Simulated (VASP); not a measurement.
Y5AlN6, 12 atoms in the cell. It takes space group P4/mmm (No. 123, tetragonal). The conventional cell has a = 3.432 Å, b = 3.432 Å, c = 14.254 Å, α = 90.00°, β = 90.00°, γ = 90.00°. Y (site symmetry 4mm) has 6 N at 2.43 to 2.57 Å within 3.2 Å. Y (site symmetry 4/mmm) has 6 N at 2.43 to 2.44 Å within 3.2 Å. Within 2.9 Å of Y (site symmetry 4mm) lie 6 N at 2.18 to 2.51 Å. Al (site symmetry 4/mmm) has 6 N at 2.09 to 2.43 Å within 2.8 Å. N (site symmetry 4/mmm) has 6 Y at 2.43 to 2.46 Å within 3.2 Å. N (site symmetry 4mm) has 6 Y at 2.43 to 2.51 Å within 3.2 Å. N (site symmetry 4mm) has 1 Al at 2.09 Å and 5 Y at 2.43 to 2.57 Å within 2.8 Å. Within 2.9 Å of N (site symmetry 4/mmm) lie 2 Y at 2.18 Å and 4 Al at 2.43 Å. 

```yaml
Program: VASP 6.6.1
Task: single point
Functional: PBE
Potentials_or_basis: VASP PAW PBE potentials, release 64 (Y_sv, Al, N)
Cutoff: 520 eV
k_mesh: 10 × 10 × 4
Occupations: gaussian, width 0.01 eV
Spin: no spin polarisation
Dipole_correction: no
Further_INCAR_settings: ALGO = Normal; EDIFF = 1e-06; NBANDS = 56
```

Potentials or basis: VASP PAW PBE potentials, release 64 (Y_sv, Al, N).

Run with:

```console
$ cat potpaw_PBE.64/Y_sv/POTCAR potpaw_PBE.64/Al/POTCAR potpaw_PBE.64/N/POTCAR > POTCAR
$ mpirun -np 1 vasp_std > vasp.out
```

Hardware: 1 thread of Intel(R) Xeon(R) 6975P-C (Granite Rapids), on a shared host.

Task: Estimate the wall time of this run.

Result: Wall time 7.6 min on 1 thread of Intel(R) Xeon(R) 6975P-C (Granite Rapids) (shared host), peak memory 0.59 GiB. Counts: scf iterations 17, k points 63.
